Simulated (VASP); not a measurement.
Write the native input for VASP 6.6.1 that does the following.

* Task: single point
* Functional: PBE
* Potentials or basis: VASP PAW PBE potentials, release 64 (Be, Cd, S)
* Cutoff: 600 eV
* k mesh: 3 × 3 × 2
* Occupations: gaussian, width 0.15 eV
* Spin: no spin polarisation
* Dipole correction: no
* Further INCAR settings: ALGO = Normal; EDIFF = 1e-06; NBANDS = 26

The structure of Be2CdS3 lies in POSCAR:

```
Be2CdS3
1.0
    3.2337354703      0.0000000000      0.0000000000
    0.0000000000      3.2337354703      0.0000000000
    0.0000000000      0.0000000000     10.8366186808
Be Cd S
2 1 3
Direct
    0.5000000000      0.5000000000      0.0000000000
    0.5000000000      0.5000000000      0.5000000000
    0.0000000000      0.0000000000      0.0000000000
    0.0000000000      0.0000000000      0.2847313231
    0.0000000000      0.0000000000      0.7152686769
    0.0000000000      0.0000000000      0.5000000000
```

The cell was generated, and may not be a known phase.

These files were run (other wordings do the same):

INCAR

```
  ALGO = Normal
  EDIFF = 1E-6
  ENCUT = 600
  GGA = PE
  GGA_COMPAT = F
  ISIF = 2
  ISMEAR = 0
  LASPH = T
  LCHARG = F
  LREAL = F
  LWAVE = F
  NBANDS = 26
  NELM = 120
  PREC = Accurate
  SIGMA = 0.15
```

KPOINTS

```
k-points
0
Gamma
  3 3 2
```

Potentials or basis: VASP PAW PBE potentials, release 64 (Be, Cd, S).

The run is started by

```bash
$ cat potpaw_PBE.64/Be/POTCAR potpaw_PBE.64/Cd/POTCAR potpaw_PBE.64/S/POTCAR > POTCAR
$ mpirun -np 1 vasp_std > vasp.out
```

Results of the run:

```yaml
Pressure: 0.1 GPa
Largest_force: 0.039 eV/Å
Band_gap_on_the_k_mesh: zero (bands 17 and 18 overlap by 0.35 eV)
```

Caveat: the k points lie up to 0.65 Å⁻¹ apart; semilocal functionals underestimate gaps, and a narrow one can read as zero.

Run time: 22 s on 1 thread of Intel Xeon 8481C, on a shared host, peak memory 0.25 GiB.
